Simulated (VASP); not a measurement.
Input of a VASP 6.6.1 run:

Contents of INCAR:

```
SYSTEM = Mn
PREC = Accurate
ENCUT = 520
EDIFF = 1E-6
ISMEAR = -1
SIGMA = 0.1
LREAL = .FALSE.
LASPH = .TRUE.
NELM = 80
ALGO = Normal
ISIF = 2
LWAVE = .FALSE.
LCHARG = .FALSE.
GGA = B5
ALDAX = 1.0
AGGAX = 1.0
AGGAC = 1.0
ALDAC = 0.0
NBANDS = 26
```

File KPOINTS:

```
Automatic mesh
0
G
  9 9 13
  0 0 0
```

File POSCAR:

```
Mn
1.0
    3.9472164374      0.0000000000      0.0000000000
   -1.9736082187      3.4183897090      0.0000000000
    0.0000000000      0.0000000000      2.4889000761
Mn
3
Direct
    1.0000000000      0.0000000000      0.0000000000
    0.3333333333      0.6666666667      0.5000000000
    0.6666666667      0.3333333333      0.5000000000
```

Potentials or basis: VASP PAW PBE potentials, release 64 (Mn_pv).

Command:

```sh
$ cat potpaw_PBE.64/Mn_pv/POTCAR > POTCAR
$ mpirun -np 1 vasp_std > vasp.out
```

Task: Estimate the band gap on the k mesh.

Result: Zero (an odd number of electrons rules out a gap without spin polarisation).

Task: What does it give for the pressure?

Result: 0.2 GPa.

Stress tensor (GPa, compression positive):
```
0.22 0.00 0.00
0.00 0.22 0.00
0.00 0.00 0.14
```

Caveat: the PAW data sets were made with another functional, which shifts forces and pressure a little; the run has no spin polarisation. Spin polarisation is off, so any magnetic state and its effect on volume and gap are missing.

The BLYP single point behind this (3 atoms in its input) took 42 s of wall time on one MPI rank of Intel Xeon 6975P-C (Granite Rapids). The host was shared, so the time is rough.
